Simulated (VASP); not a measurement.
# MnSe (Fm-3m) in VASP: single point with LDA

Aim: the single point of MnSe with LDA.

All numbers are computed with VASP 6.6.1; they aren't measurements. Logs are shortened: lines on timing, memory, paths and dates and some standing lists are left out, and cuts for length are marked.

## Step 1: The cell of the first run

Symmetry: Fm-3m, No. 225, cubic system. Conventional cell: a = 5.379 Å, b = 5.379 Å, c = 5.379 Å, α = 90.00°, β = 90.00°, γ = 90.00°. Within 3.5 Å of Mn (site symmetry m-3m) lie 6 Se at 2.69 Å. Within 3.5 Å of Se (site symmetry m-3m) lie 6 Mn at 2.69 Å.

## Step 2: Single point, LDA

POSCAR reads:

```
MnSe
1.0
    0.0000000000      2.6894269700      2.6894269700
    2.6894269700      0.0000000000      2.6894269700
    2.6894269700      2.6894269700      0.0000000000
Mn Se
1 1
Direct
    0.0000000000      0.0000000000      0.0000000000
    0.5000000000      0.5000000000      0.5000000000
```

INCAR.step1 reads:

```
SYSTEM = MnSe
  PREC = Accurate
  ENCUT = 400
  EDIFF = 1E-6
  ISMEAR = -1
  SIGMA = 0.1
  LREAL = .False.
  LASPH = .True.
  NELM = 120
  ALGO = Normal
  ISIF = 2
  LWAVE = .False.
  LCHARG = .True.
  LMAXMIX = 4
  GGA = CA
  NBANDS = 16
  GGA_COMPAT = .False.
  NEDOS = 2001
  LORBIT = 11
```

KPOINTS.step1 reads:

```
Automatic mesh
0
Gamma
  11 11 11
  0 0 0
```

INCAR.step2 reads:

```
SYSTEM = MnSe
  PREC = Accurate
  ENCUT = 400
  EDIFF = 1E-6
  ISMEAR = -5
  SIGMA = 0.1
  LREAL = .False.
  LASPH = .True.
  NELM = 120
  ALGO = Normal
  ISIF = 2
  LWAVE = .False.
  LCHARG = .False.
  LMAXMIX = 4
  GGA = CA
  LORBIT = 11
  NEDOS = 2001
  ICHARG = 11
  GGA_COMPAT = .False.
```

KPOINTS.step2 reads:

```
Automatic mesh
0
Gamma
  17 17 17
  0 0 0
```

Potentials or basis: VASP PAW LDA potentials, release 64 (Mn_pv, Se).

Started as:

```
$ cat potpaw_LDA.64/Mn_pv/POTCAR potpaw_LDA.64/Se/POTCAR > POTCAR
$ cp INCAR.step1 INCAR
$ cp KPOINTS.step1 KPOINTS
$ mpirun -np 1 vasp_std > vasp.out
$ cp INCAR.step2 INCAR
$ cp KPOINTS.step2 KPOINTS
$ mpirun -np 1 vasp_std > vasp.out
```

OUTCAR:

```text
SYSTEM = MnSe
   PREC = Accurate
   ENCUT = 400
   EDIFF = 1E-6
   ISMEAR = -5
   LREAL = .False.
   LASPH = .True.
   NELM = 120
   ISIF = 2
   GGA = CA
   LORBIT = 11
   ICHARG = 11

 ion  position               nearest neighbor table
   1  0.000  0.000  0.000-   2 2.69   2 2.69   2 2.69   2 2.69   2 2.69   2 2.69
   2  0.500  0.500  0.500-   1 2.69   1 2.69   1 2.69   1 2.69   1 2.69   1 2.69

  LATTYP: Found a face centered cubic cell.
 ALAT       =     5.3788539400

  Lattice vectors:

 A1 = (   0.0000000000,   2.6894269700,   2.6894269700)
 A2 = (   2.6894269700,   0.0000000000,   2.6894269700)
 A3 = (   2.6894269700,   2.6894269700,   0.0000000000)

Analysis of symmetry for initial positions (statically):
=====================================================================
 Subroutine PRICEL returns:
 Original cell was already a primitive cell.

 Routine SETGRP: Setting up the symmetry group for a
 face centered cubic supercell.

 Subroutine GETGRP returns: Found 48 space group operations
 (whereof 48 operations were pure point group operations)
 out of a pool of 48 trial point group operations.

The static configuration has the point symmetry O_h .

Analysis of symmetry for dynamics (positions and initial velocities):
=====================================================================
 Subroutine PRICEL returns:
 Original cell was already a primitive cell.

 Routine SETGRP: Setting up the symmetry group for a
 face centered cubic supercell.

 Subroutine GETGRP returns: Found 48 space group operations
 (whereof 48 operations were pure point group operations)
 out of a pool of 48 trial point group operations.

The dynamic configuration has the point symmetry O_h .

 Subroutine INISYM returns: Found 48 space group operations
 (whereof 48 operations are pure point group operations),
 and found     1 'primitive' translations

----------------------------------------------------------------------------------------

                                     Primitive cell

  volume of cell :      38.9053

  direct lattice vectors                    reciprocal lattice vectors
     0.000000000  2.689426970  2.689426970    -0.185913210  0.185913210  0.185913210
     2.689426970  0.000000000  2.689426970     0.185913210 -0.185913210  0.185913210
     2.689426970  2.689426970  0.000000000     0.185913210  0.185913210 -0.185913210

  length of vectors
     3.803424096  3.803424096  3.803424096     0.322011125  0.322011125  0.322011125

  position of ions in fractional coordinates (direct lattice)
     0.000000000  0.000000000  0.000000000
     0.500000000  0.500000000  0.500000000
[... 99 lines left out ...]
     AMIX_MAG =   1.60;   BMIX_MAG =  1.00
  volume/ion in A,a.u.               =      19.45       131.27
  Fermi-wavevector in a.u.,A,eV,Ry     =   1.289208  2.436250 22.613657  1.662057
  Thomas-Fermi vector in A             =   2.421115
   LORBIT       =     11    0 simple, 1 ext, 2 COOP (PROOUT), +10 PAW based schemes
   GGA     = CA    functional components
   LHFCALC =     F    Hartree Fock is set to
   AEXX    =    0.0000 exact exchange contribution
   IVDW    =     0    specifies the selected vdW correction
   LEPSILON=     F    determine dielectric tensor
   LRPA    =     F    only Hartree local field effects (RPA)
 non-spin polarized calculation
 Fermi weights with tetrahedron method with Bloechl corrections
  energy-cutoff  :      400.00
  volume of cell :       38.91
 maximum number of plane-waves:       725
 NGX is ok and might be reduce to    28

 number of electron      19.0000016 magnetization

 Free energy of the ion-electron system (eV)
  ---------------------------------------------------
  ext. energy  EPLUGINS =         0.00000000
  ---------------------------------------------------
  free energy    TOTEN  =       -12.49885858 eV

  energy without entropy =      -12.49885858  energy(sigma->0) =      -12.49885858

 E-fermi :   5.3066     XC(G=0): -10.8694

 val. band max:        5.3288702557   @ k =   0.1176   0.0000   0.0000
 cond. band min:       5.2636546033   @ k =   0.1176   0.1176   0.0000
 fundamental gap:     -0.0652156524
 Fermi energy:         5.3065863159

 k-point     1 :       0.0000    0.0000    0.0000
  band No.  band energies     occupation
      1     -41.9867      2.00000
      2     -41.9867      2.00000
      3     -41.9867      2.00000
      4      -9.0945      2.00000
      5       4.1557      2.00000
      6       4.1557      2.00000
      7       4.1557      2.00000
      8       4.5114      2.00000
      9       4.5114      2.00000
     10       4.5140      2.00000
     11       4.5140      2.00000
     12       4.5140      2.00000
     13       7.4222      0.00000
[... 354 lines left out ...]
  band No.  band energies     occupation
      1     -41.9874      2.00000
      2     -41.9867      2.00000
      3     -41.9867      2.00000
      4      -8.9048      2.00000
      5       2.4927      2.00000
      6       3.1515      2.00000
      7       3.3431      2.00000
      8       4.5977      2.00000
      9       4.6330      2.00000
     10       4.8999      2.00000
     11       5.2202      1.51407
     12       5.7693     -0.06608
     13       8.7944      0.00000

 [... further k-points ...]

------------------------ aborting loop because EDIFF is reached ----------------------------------------

  FORCE on cell =-STRESS in cart. coord.  units (eV):
  Direction    XX          YY          ZZ          XY          YZ          ZX
  --------------------------------------------------------------------------------------
  -------------------------------------------------------------------------------------
  Total       -6.2520823     -6.2520823     -6.2520823      0.0000000     -0.0000000      0.0000000
  in kB     -257.4696262   -257.4696262   -257.4696262      0.0000000     -0.0000000      0.0000000
  external PRESSURE =    -257.4696262 kB  Pullay stress =       0.0000000 kB

 VOLUME and BASIS-vectors are now :
 -----------------------------------------------------------------------------
  energy-cutoff  :      400.00
  volume of cell :       38.91
      direct lattice vectors                 reciprocal lattice vectors
     0.000000000  2.689426970  2.689426970    -0.185913210  0.185913210  0.185913210
     2.689426970  0.000000000  2.689426970     0.185913210 -0.185913210  0.185913210
     2.689426970  2.689426970  0.000000000     0.185913210  0.185913210 -0.185913210

 POSITION                                       TOTAL-FORCE (eV/Angst)
 -----------------------------------------------------------------------------------
      0.00000      0.00000      0.00000        -0.000000     -0.000000      0.000000
      2.68943      2.68943      2.68943         0.000000      0.000000     -0.000000
 -----------------------------------------------------------------------------------
    total drift:                               -0.000000      0.000000      0.000000

  FREE ENERGIE OF THE ION-ELECTRON SYSTEM (eV)
  ---------------------------------------------------
  free  energy   TOTEN  =       -12.4988585760 eV

  energy  without entropy=      -12.4988585760  energy(sigma->0) =      -12.49885858

 total charge

# of ion       s       p       d       tot
------------------------------------------
    1        0.212   6.124   5.140  11.476
    2        1.451   2.261   0.049   3.762
--------------------------------------------------
tot          1.663   8.385   5.189  15.237
```

OSZICAR.step1:

```text
N       E                     dE             d eps       ncg     rms          rms(c)
DAV:   1     0.116153164925E+03    0.11615E+03   -0.92055E+03  1896   0.985E+02
DAV:   2    -0.918631969102E+01   -0.12534E+03   -0.12140E+03  2096   0.282E+02
DAV:   3    -0.137959112802E+02   -0.46096E+01   -0.45684E+01  2208   0.609E+01
DAV:   4    -0.138411636108E+02   -0.45252E-01   -0.45247E-01  2080   0.625E+00
DAV:   5    -0.138419328879E+02   -0.76928E-03   -0.76927E-03  2128   0.809E-01    0.936E+00
DAV:   6    -0.148788103279E+02   -0.10369E+01   -0.14617E+01  1800   0.435E+01    0.159E+01
DAV:   7    -0.127170508351E+02    0.21618E+01   -0.95813E+00  1808   0.339E+01    0.275E+00
DAV:   8    -0.126612638949E+02    0.55787E-01   -0.32005E-01  1808   0.509E+00    0.549E-01
DAV:   9    -0.126607535359E+02    0.51036E-03   -0.14459E-02  1920   0.133E+00    0.205E-01
DAV:  10    -0.126607393647E+02    0.14171E-04   -0.20075E-04  2128   0.153E-01    0.920E-02
DAV:  11    -0.126606927661E+02    0.46599E-04   -0.27613E-04  1936   0.205E-01    0.329E-02
DAV:  12    -0.126606819825E+02    0.10784E-04   -0.16566E-05  1888   0.451E-02    0.172E-02
DAV:  13    -0.126606779116E+02    0.40708E-05   -0.47073E-06  2040   0.224E-02    0.513E-03
DAV:  14    -0.126606776085E+02    0.30316E-06   -0.12836E-06  1088   0.120E-02
   1 F= -.12660678E+02 E0= -.12526323E+02  d E =-.268710E+00
```

It took 46 s on 1 thread of Intel Xeon (Emerald Rapids), shared host; peak memory 0.18 GiB.

Results:

- Valence electrons inside the program's atomic spheres: Mn 11.48; Se 3.76

Caveat: an odd number of electrons without spin polarisation forces a metal; a magnetic or distorted state may lie lower; the run has no spin polarisation; semilocal functionals often make such compounds metallic where correlation or magnetic order opens a gap, which also shifts bond lengths.
